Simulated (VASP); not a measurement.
The system is ScAsS.

```xyz
3
Lattice="4.3034 0.0000 0.0000 -2.1517 3.7269 0.0000 0.0000 0.0000 4.3078" Properties=species:S:1:pos:R:3 pbc="T T T"
Sc    2.1517    1.2423    0.0000
As    0.0000    0.0000    2.1539
S     0.0000    2.4846    2.1539
```

The cell was generated, and may not be a known phase.

```yaml
Program: VASP 6.6.1
Task: relaxation of cell and atoms
Functional: PBE
Potentials_or_basis: VASP PAW PBE potentials, release 64 (Sc_sv, As, S)
Cutoff: 500 eV
k_mesh: 6 × 6 × 4
Occupations: gaussian, width 0.1 eV
Spin: no spin polarisation
```

At the start: pressure -4.9 GPa; volume 23.03 Å³/atom.

Problem. How do energy, volume and symmetry change on relaxing?

Solution. Over 10 steps the energy falls by 419.4 meV/atom and the volume is 18.84 Å³/atom (-18.2 %); space group P-6m2 (No. 187, to 0.1 Å) before and after.

The path:
| step | energy change (eV) | largest force (eV/Å) | pressure (GPa) | volume (Å³) |
| --- | --- | --- | --- | --- |
| 1 | 0.0000 | 0.0000 | -4.94 | 69.09 |
| 2 | -0.8376 | 0.0000 | -2.74 | 61.81 |
| 3 | -1.0752 | 0.0000 | -0.65 | 58.48 |
| 4 | -1.1250 | 0.0000 | 7.79 | 51.60 |
| 5 | -1.1903 | 0.0000 | 2.11 | 55.64 |
| 6 | -1.2169 | 0.0000 | 4.55 | 53.63 |
| 7 | -1.2189 | 0.0000 | 4.07 | 54.01 |
| 8 | -1.2226 | 0.0000 | -1.92 | 57.59 |
| 9 | -1.2556 | 0.0000 | 0.73 | 55.81 |
| 10 | -1.2583 | 0.0000 | -0.09 | 56.51 |

Final structure:
```xyz
3
Lattice="4.4874 0.0000 0.0000 -2.2437 3.8862 0.0000 0.0000 0.0000 3.2407" Properties=species:S:1:pos:R:3 pbc="T T T"
Sc    2.2437    1.2954    0.0000
As   -2.2437    3.8862    1.6203
S     0.0000    2.5908    1.6203
```

Caveat: the k points lie up to 0.48 Å⁻¹ apart in the final cell, too coarse for converged energies and pressures of a metal; the volume moved by over 15 % at a fixed basis, so the end points are rough.

Timing: the PBE cell relaxation behind this (3 atoms in its input) took 2.3 min on one MPI rank of Intel Xeon 8481C. The command was `mpirun -np 1 vasp_std > vasp.out`. The host was shared, so the time is rough.
